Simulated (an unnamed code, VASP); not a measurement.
# I in VASP and in the unnamed code

```
I
1.0
    -3.10005    3.10005    1.92687
     3.10005   -3.10005    1.92687
     3.10005    3.10005   -1.92687
I
2
Direct
  0.62500 0.87500 0.75000
  0.37500 0.12500 0.25000
```

Change from the starting cell: volume scaled by 0.85, PAW files.

Alike in both runs: task single point; functional PBE; k mesh 12 × 12 × 12; occupations fermi-dirac, width 0.1 eV; no spin polarisation.

```csv
,VASP,unnamed code
version,VASP 6.6.1,unnamed code
potentials or method,"VASP PAW PBE potentials, release 64 (I)","PAW with the unnamed code's default frozen-core files, scalar-relativistic"
plane-wave cutoff (eV),520,420
valence electrons in the cell,14,34
```

|  | VASP | unnamed code | unnamed code less VASP |
| --- | --- | --- | --- |
| pressure (GPa) | 3.5 | 3.5 | +0.03 |

The functional is the same, so the differences come from potentials, cutoffs and numerics. VASP's potentials hold 14 valence electrons a cell and the unnamed code's 34, so a difference there can come from the potentials and not from the codes.

Spin-orbit coupling is off throughout.

How long it took:

|  | VASP | unnamed code |
| --- | --- | --- |
| wall time | not given | 19 s |
| run on | 1 core | 1 thread |
| processor | Intel Xeon Platinum 8259CL (Skylake/Cascade Lake) | Arm Neoverse V1 |
| launch command | `mpirun -np 1 vasp_std > vasp.out` | `dft run input.yaml --threads 1 --pin off --max-ram 2048MiB --backend cpu --events-out ev --progress --plain --runs-dir out` |

Each time is that of a single run on a host shared with other jobs, which can slow it. A run may also have computed things that aren't shown. The unnamed code was a development build.
